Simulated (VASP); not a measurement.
# HfTi2V13 (P1) in VASP: single point with PBEsol

Aim: the single point of HfTi2V13 with PBEsol.

Program: VASP 6.6.1. These are calculated values, not measurements. Logs are shortened: lines on timing, memory, paths and dates and some standing lists are left out, and cuts for length are marked.

**1. The cell of the first run**

The typed cell holds 16 atoms: a = 6.677 Å, b = 6.802 Å, c = 6.675 Å, α = 101.79°, β = 101.49°, γ = 125.55°.

**2. Single point, PBEsol**

INCAR reads:

```
ALGO = Fast ; EDIFF = 1E-7
ENCUT = 520 ; GGA = PS
ISIF = 2 ; ISMEAR = 0
ISYM = 0 ; LASPH = True
LCHARG = False ; LREAL = Auto
LWAVE = False ; NBANDS = 116
NELM = 60 ; PREC = Accurate
SIGMA = 0.1
```

KPOINTS reads:

```
k-points
0
Gamma
  3 3 3
```

POSCAR reads:

```
HfTi2V13
1.0
   -4.1923765907      3.0257537558     -4.2253412044
    4.3087256111      3.1407973972      4.2240358254
    4.1920860743     -3.0244483769     -4.2237453090
Ti V Hf
2 13 1
Direct
    0.2382768617      0.2317406675      0.4941718844
    0.7620593979      0.2682948054      1.0071573332
    0.2348774243     -0.0159265100      0.7520278869
    1.0000026182      0.2499027245      0.7505666294
    0.5077989203      1.0180782926      0.4966629310
    0.7653789229      0.5159074959      0.7492136975
    0.9780999465      0.4819623365      0.4902872607
    0.7328005151     -0.0159142572      0.2501783834
    0.5000550000      0.2499952984      0.2505721765
    0.7690582078      0.7621981867      0.4938423131
    0.0222179046      1.0180928492      1.0110191946
    0.2674722337      0.5159607741      0.2511368480
    0.0001805904      0.7500398427      0.2506289324
    0.4923965358      0.4818640472      1.0046149628
    0.2310635982      0.7377653820      1.0072601811
    0.5002046824      0.7500254342      0.7506891090
```

Potentials or basis: VASP PAW PBE potentials, release 64 (Ti_sv, V_sv, Hf_pv).

The run is started by

```console
$ cat potpaw_PBE.64/Ti_sv/POTCAR potpaw_PBE.64/V_sv/POTCAR potpaw_PBE.64/Hf_pv/POTCAR > POTCAR
$ mpirun -np 1 vasp_std > vasp.out
```

OUTCAR:

```text
EDIFF = 1E-7
   ENCUT = 520
   GGA = PS
   ISIF = 2
   ISMEAR = 0
   ISYM = 0
   LASPH = True
   LREAL = Auto
   NELM = 60
   PREC = Accurate

 ion  position               nearest neighbor table
   1  0.238  0.232  0.494-  13 2.58   9 2.58   4 2.59   3 2.64   8 2.64  12 2.72   6 2.72  16 2.76
                            10 2.89  11 2.90   5 2.90
   2  0.762  0.268  0.007-  13 2.58   9 2.58   4 2.59  12 2.64   6 2.64   8 2.72   3 2.72  16 2.76
                            15 2.89   7 2.90  14 2.90
   3  0.235  0.984  0.752-  11 2.50  10 2.50  15 2.62   1 2.64  14 2.65   5 2.68   7 2.69   2 2.72
                             6 2.88  16 2.99
   4  0.000  0.250  0.751-   2 2.59   1 2.59   7 2.61  11 2.61   5 2.61  14 2.61  10 2.64  15 2.65
                            16 3.08  16 3.08
   5  0.508  0.018  0.497-   8 2.50   9 2.51   4 2.61  13 2.62   6 2.65   3 2.68  12 2.69  16 2.72
                             1 2.90   7 2.90
   6  0.765  0.516  0.749-   7 2.50  15 2.50  10 2.62   2 2.64   5 2.65  14 2.68  11 2.69   1 2.72
                             3 2.88  16 2.99
   7  0.978  0.482  0.490-   6 2.50   9 2.51   4 2.61  13 2.62   8 2.65  12 2.68   3 2.69  16 2.72
                             2 2.90   5 2.90
   8  0.733  0.984  0.250-   5 2.50  10 2.50  15 2.62   1 2.64   7 2.65  11 2.68  14 2.69   2 2.72
                            12 2.88  16 2.99
   9  0.500  0.250  0.251-  14 2.51  11 2.51   5 2.51   7 2.51   1 2.58   2 2.58  10 2.69  15 2.69

  10  0.769  0.762  0.494-  13 2.47   8 2.50   3 2.50   6 2.62  12 2.62   4 2.64   9 2.69  16 2.70
                             1 2.89
  11  0.022  0.018  0.011-   3 2.50   9 2.51   4 2.61  13 2.62  12 2.65   8 2.68   6 2.69  16 2.72
                             1 2.90  14 2.90
  12  0.267  0.516  0.251-  14 2.50  15 2.50  10 2.62   2 2.64  11 2.65   7 2.68   5 2.69   1 2.72
                             8 2.88  16 2.99
  13  0.000  0.750  0.251-  15 2.47  10 2.47   1 2.58   2 2.58  11 2.62   7 2.62   5 2.62  14 2.62

  14  0.492  0.482  0.005-  12 2.50   9 2.51   4 2.61  13 2.62   3 2.65   6 2.68   8 2.69  16 2.72
                             2 2.90  11 2.90
  15  0.231  0.738  0.007-  13 2.47  12 2.50   6 2.50   3 2.62   8 2.62   4 2.65   9 2.69  16 2.70
                             2 2.89
  16  0.500  0.750  0.751-  15 2.70  10 2.70  14 2.72   5 2.72  11 2.72   7 2.72   2 2.76   1 2.76
                             6 2.99   3 2.99   8 2.99  12 2.99   4 3.08   4 3.08

IMPORTANT INFORMATION: All symmetrisations will be switched off!
NOSYMM: (Re-)initialisation of all symmetry stuff for point group C_1.

----------------------------------------------------------------------------------------

                                     Primitive cell

  volume of cell :     221.3963

  direct lattice vectors                    reciprocal lattice vectors
    -4.192376591  3.025753756 -4.225341204    -0.002215710  0.162181956 -0.118330857
     4.308725611  3.140797397  4.224035825     0.115446113  0.159986994  0.000020748
     4.192086074 -3.024448377 -4.223745309     0.117670601 -0.002245236 -0.118360383

  length of vectors
     6.677178713  6.802367480  6.675394975     0.200773723  0.197290759  0.166914923

  position of ions in fractional coordinates (direct lattice)
     0.238276862  0.231740667  0.494171884
     0.762059398  0.268294805  0.007157333
     0.234877424  0.984073490  0.752027887
     0.000002618  0.249902724  0.750566629
     0.507798920  0.018078293  0.496662931
     0.765378923  0.515907496  0.749213697
[... 8 lines left out ...]
     0.231063598  0.737765382  0.007260181
     0.500204682  0.750025434  0.750689109

  ion indices of the primitive-cell ions
   primitive index   ion index
                 1           1
                 2           2
                 3           3
                 4           4
                 5           5
                 6           6
[... 8 lines left out ...]
                15          15
                16          16

----------------------------------------------------------------------------------------

 KPOINTS: k-points

Automatic generation of k-mesh.
 Grid dimensions read from file:
 generate k-points for:    3    3    3

 Generating k-lattice:

  Cartesian coordinates                     Fractional coordinates (reciprocal lattice)
    -0.000738570  0.054060652 -0.039443619     0.333333333 -0.000000000  0.000000000
     0.038482038  0.053328998  0.000006916    -0.000000000  0.333333333  0.000000000
     0.039223534 -0.000748412 -0.039453461     0.000000000  0.000000000  0.333333333

  Length of vectors
     0.066924574  0.065763586  0.055638308

  Shift w.r.t. Gamma in fractional coordinates (k-lattice)
     0.000000000  0.000000000  0.000000000

 Subroutine IBZKPT returns following result:
 ===========================================

 Found     14 irreducible k-points:

 Following reciprocal coordinates:
            Coordinates               Weight
  0.000000  0.000000  0.000000      1.000000
  0.333333  0.000000 -0.000000      2.000000
  0.000000  0.333333 -0.000000      2.000000
  0.333333  0.333333 -0.000000      2.000000
 -0.333333  0.333333  0.000000      2.000000
 -0.000000  0.000000  0.333333      2.000000
  0.333333  0.000000  0.333333      2.000000
 -0.333333  0.000000  0.333333      2.000000
 -0.000000  0.333333  0.333333      2.000000
  0.333333  0.333333  0.333333      2.000000
 -0.333333  0.333333  0.333333      2.000000
 -0.000000 -0.333333  0.333333      2.000000
  0.333333 -0.333333  0.333333      2.000000
 -0.333333 -0.333333  0.333333      2.000000
   k-points           NKPTS =     14   k-points in BZ     NKDIM =     14   number of bands    NBANDS=    116
   number of dos      NEDOS =    301   number of ions     NIONS =     16
   total plane-waves  NPLWV = 135000
   dimension x,y,z NGX =    50 NGY =   54 NGZ =   50
   dimension x,y,z NGXF=   100 NGYF=  108 NGZF=  100
   ions per type =               2  13   1
   NGX,Y,Z   is equivalent  to a cutoff of  12.45, 13.20, 12.45 a.u.
   NGXF,Y,Z  is equivalent  to a cutoff of  24.90, 26.39, 24.90 a.u.
 SYSTEM =  unknown system
   PREC   = accura    normal or accurate (medium, high low for compatibility)
   ISTART =      0    job   : 0-new  1-cont  2-samecut
   ICHARG =      2    charge: 1-file 2-atom 10-const
   ISPIN  =      1    spin polarized calculation?
   LNONCOLLINEAR =      F non collinear calculations
   LSORBIT =      F    spin-orbit coupling
   LASPH  =      T    aspherical Exc in radial PAW
   ENCUT  =  520.0 eV  38.22 Ry    6.18 a.u.  12.42 12.65 12.41*2*pi/ulx,y,z
   NELM   =     60;   NELMIN=  2; NELMDL= -5     # of ELM steps
   EDIFF  = 0.1E-06   stopping-criterion for ELM
   LREAL  =      T    real-space projection
   EDIFFG = 0.1E-05   stopping-criterion for IOM
   NSW    =      0    number of steps for IOM
   IBRION =     -1    ionic relax: 0-MD 1-quasi-New 2-CG
   NFREE  =      0    steps in history (QN), initial steepest desc. (CG)
   ISIF   =      2    stress and relaxation
   ISYM   =      0    0-nonsym 1-usesym 2-fastsym
   POTIM  = 0.5000    time-step for ionic-motion
   TEBEG  =    0.0;   TEEND  =   0.0 temperature during run
   PSTRESS=    0.0 pullay stress
   NELECT =     203.0000    total number of electrons
   NUPDOWN=      -1.0000    fix difference up-down
   EMIN   =  10.00;   EMAX   =-10.00  energy-range for DOS
   EFERMI =   0.00;   METHOD = LEGACY
   ISMEAR =     0;   SIGMA  =   0.10  broadening in eV -4-tet -1-fermi 0-gaus
   EFERMI_NEDOS =   21; number of points for ismear=-14 and -15
   IALGO  =     68    algorithm
   IMIX   =      4    mixing-type and parameters
     AMIX     =   0.40;   BMIX     =  1.00
     AMIX_MAG =   1.60;   BMIX_MAG =  1.00
  volume/ion in A,a.u.               =      13.84        93.38
  Fermi-wavevector in a.u.,A,eV,Ry     =   1.590438  3.005492 34.415841  2.529493
  Thomas-Fermi vector in A             =   2.689133
   LORBIT       =      0    0 simple, 1 ext, 2 COOP (PROOUT), +10 PAW based schemes
   GGA     = PS    functional components
   LHFCALC =     F    Hartree Fock is set to
   AEXX    =    0.0000 exact exchange contribution
   IVDW    =     0    specifies the selected vdW correction
   LEPSILON=     F    determine dielectric tensor
   LRPA    =     F    only Hartree local field effects (RPA)
 non-spin polarized calculation
 RMM-DIIS sequential band-by-band and
 Gauss-broadening in eV      SIGMA  =   0.10
  energy-cutoff  :      520.00
  volume of cell :      221.40
 maximum number of plane-waves:      5997
 NGX is ok and might be reduce to    50
   NGX = 25   NGY = 25   NGZ = 25

 number of electron     203.0000012 magnetization

 Free energy of the ion-electron system (eV)
  ---------------------------------------------------
  ext. energy  EPLUGINS =         0.00000000
  ---------------------------------------------------
  free energy    TOTEN  =      -151.36246063 eV

  energy without entropy =     -151.23164819  energy(sigma->0) =     -151.29705441

 E-fermi :   9.3974     XC(G=0): -12.9463

 val. band max:        9.3825355704   @ k =   0.3333   0.0000   0.3333
 cond. band min:       9.4053638713   @ k =  -0.0000   0.0000   0.3333
 fundamental gap:      0.0228283008
 Fermi energy:         9.3973892288

 k-point     1 :       0.0000    0.0000    0.0000
  band No.  band energies     occupation
      1     -54.0596      2.00000
      2     -53.9592      2.00000
      3     -53.9501      2.00000
      4     -53.9466      2.00000
      5     -53.9008      2.00000
      6     -53.8954      2.00000
[... 105 lines left out ...]
    112      10.6619      0.00000
    113      10.7021      0.00000

 k-point     2 :       0.3333    0.0000   -0.0000
  band No.  band energies     occupation
      1     -54.0353      2.00000
      2     -53.9841      2.00000
      3     -53.9582      2.00000
      4     -53.9519      2.00000
      5     -53.9137      2.00000
      6     -53.9092      2.00000
[... 1384 lines left out ...]
 k-point    14 :      -0.3333   -0.3333    0.3333
  band No.  band energies     occupation
      1     -54.0076      2.00000
      2     -54.0029      2.00000
      3     -53.9710      2.00000
      4     -53.9470      2.00000
      5     -53.9391      2.00000
      6     -53.8943      2.00000
[... 105 lines left out ...]
    112      10.7685      0.00000
    113      11.2659      0.00000
 [bands above 113 left out]

------------------------ aborting loop because EDIFF is reached ----------------------------------------

  FORCE on cell =-STRESS in cart. coord.  units (eV):
  Direction    XX          YY          ZZ          XY          YZ          ZX
  --------------------------------------------------------------------------------------
  -------------------------------------------------------------------------------------
  Total        0.0695530      0.0516330      0.2653661      0.0597671     -0.0069828      0.0034548
  in kB        0.5033336      0.3736521      1.9203736      0.4325163     -0.0505325      0.0250011
  external PRESSURE =       0.9324531 kB  Pullay stress =       0.0000000 kB

 VOLUME and BASIS-vectors are now :
 -----------------------------------------------------------------------------
  energy-cutoff  :      520.00
  volume of cell :      221.40
      direct lattice vectors                 reciprocal lattice vectors
    -4.192376591  3.025753756 -4.225341204    -0.002215710  0.162181956 -0.118330857
     4.308725611  3.140797397  4.224035825     0.115446113  0.159986994  0.000020748
     4.192086074 -3.024448377 -4.223745309     0.117670601 -0.002245236 -0.118360383

 POSITION                                       TOTAL-FORCE (eV/Angst)
 -----------------------------------------------------------------------------------
      2.07117     -0.04578     -2.11518        -0.002931     -0.002681      0.000472
     -2.00883      3.12682     -2.11690         0.000172      0.002914      0.002037
      6.40797      1.52699     -0.01205        -0.018906     -0.017519     -0.006564
      4.22319     -1.48515     -2.11462         0.000974      0.001449     -0.000263
      0.03106      0.09112     -4.16704         0.021819     -0.007249     -0.006401
      2.15492      1.67025     -4.21926         0.017867      0.016169      0.006316
[... 8 lines left out ...]
      2.24056      2.99436      2.10936        -0.021026     -0.015978     -0.000235
      4.28156      1.59875     -2.11612         0.000381     -0.000804     -0.000075
 -----------------------------------------------------------------------------------
    total drift:                               -0.000652      0.000464      0.004183

  FREE ENERGIE OF THE ION-ELECTRON SYSTEM (eV)
  ---------------------------------------------------
  free  energy   TOTEN  =      -151.3624606255 eV

  energy  without entropy=     -151.2316481890  energy(sigma->0) =     -151.29705441
```

Run time: 34 min. Hardware: 1 thread of Intel Xeon Platinum 8259CL at 2.50GHz (Skylake/Cascade Lake), shared host; peak memory 0.5 GiB.

Results:

```
Free energy            : -151.3625 eV
Pressure               : 0.1 GPa
Largest force          : 0.029 eV/Å
Band gap on the k mesh : zero (an odd number of electrons rules out a gap without spin polarisation)
```

Forces on the atoms (eV/Å):
```
Ti  -0.003 -0.003  0.000
Ti   0.000  0.003  0.002
V   -0.019 -0.018 -0.007
V    0.001  0.001  0.000
V    0.022 -0.007 -0.006
V    0.018  0.016  0.006
V   -0.023  0.007 -0.002
V   -0.018 -0.017  0.007
V    0.001 -0.001 -0.001
V    0.023  0.016  0.000
V    0.020 -0.008  0.003
V    0.020  0.019 -0.009
V    0.000 -0.001  0.000
V   -0.022  0.010  0.006
V   -0.021 -0.016  0.000
Hf   0.000 -0.001  0.000
```

Stress tensor (GPa, compression positive):
```
 0.05  0.04  0.00
 0.04  0.04 -0.01
 0.00 -0.01  0.19
```

Levels at points of the mesh, in eV from the Fermi level:
```csv
k point,band 99,band 100,band 101,band 102,band 103,band 104,band 105,band 106
"(0.00, 0.00, 0.00)",-0.40,-0.38,-0.29,-0.10,0.39,0.40,0.72,0.74
```

Caveat: the k points lie up to 0.41 Å⁻¹ apart, too coarse for converged energies and pressures of a metal; the PAW data sets were made with another functional, which shifts forces and pressure a little; spin-orbit coupling is left out, which moves the levels of the heavy elements.

The gap in the log of VASP goes by the Fermi energy; the results here count the filled bands.